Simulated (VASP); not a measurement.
Input of a VASP 6.6.1 run:

The input INCAR:

```
  ALGO = Normal
  EDIFF = 1E-8
  ENCUT = 600
  IBRION = 6
  ISIF = 3
  ISMEAR = 0
  LASPH = T
  LCHARG = F
  LREAL = F
  LWAVE = F
  NELM = 100
  NFREE = 2
  NSW = 1
  POTIM = 0.015
  PREC = Accurate
  SIGMA = 0.01
```

KPOINTS

```
k-points
0
Gamma
  8 8 8
```

POSCAR

```
CdS
1.0
    0.0000000000      2.8290697192      2.8290697192
    2.8290697192      0.0000000000      2.8290697192
    2.8290697192      2.8290697192      0.0000000000
Cd S
1 1
Direct
    0.0000000000      0.0000000000      0.0000000000
    0.7500000000      0.7500000000      0.7500000000
```

Potentials or basis: VASP PAW LDA potentials, release 64 (Cd, S).

Run with:

```sh
$ cat potpaw_LDA.64/Cd/POTCAR potpaw_LDA.64/S/POTCAR > POTCAR
$ mpirun -np 1 vasp_std > vasp.out
```

Question: What does it give for the elastic constants C11, C12, C44?

Answer: 99, 84, 23 GPa.

Question: What does it give for the Voigt bulk modulus?

Answer: 89 GPa.

Question: Estimate the highest phonon frequency at Γ, LO-TO splitting left out.

Answer: 272 cm⁻¹.

Elastic tensor in Voigt notation (GPa, in the Cartesian axes of the cell as first typed):
```
99 84 84  0  0  0
84 99 84  0  0  0
84 84 99  0  0  0
 0  0  0 23  0  0
 0  0  0  0 23  0
 0  0  0  0  0 23
```

Pressure term: the cell is under a pressure of 4.6 GPa, the mean of the first three numbers on OUTCAR's first "in kB" line. VASP's IBRION = 6 tables leave the pressure out of the nine constants of the upper-left block (C11, C12, …, C33). This is a convention, and it matters only for a stressed cell: the moduli and the test of stability need the slopes of stress against strain, which include it. So 4.6 GPa was added to those nine, and the others, such as C44, are unchanged. That makes C11 99 GPa in place of 94, and the Voigt bulk modulus 89 GPa in place of 84.

Caveat: the cell is under stress, which shifts elastic constants.

The LDA elastic-constant run behind this (2 atoms in its input) needed 8.2 min on one MPI rank of AMD EPYC 9755. The host was shared with other jobs.
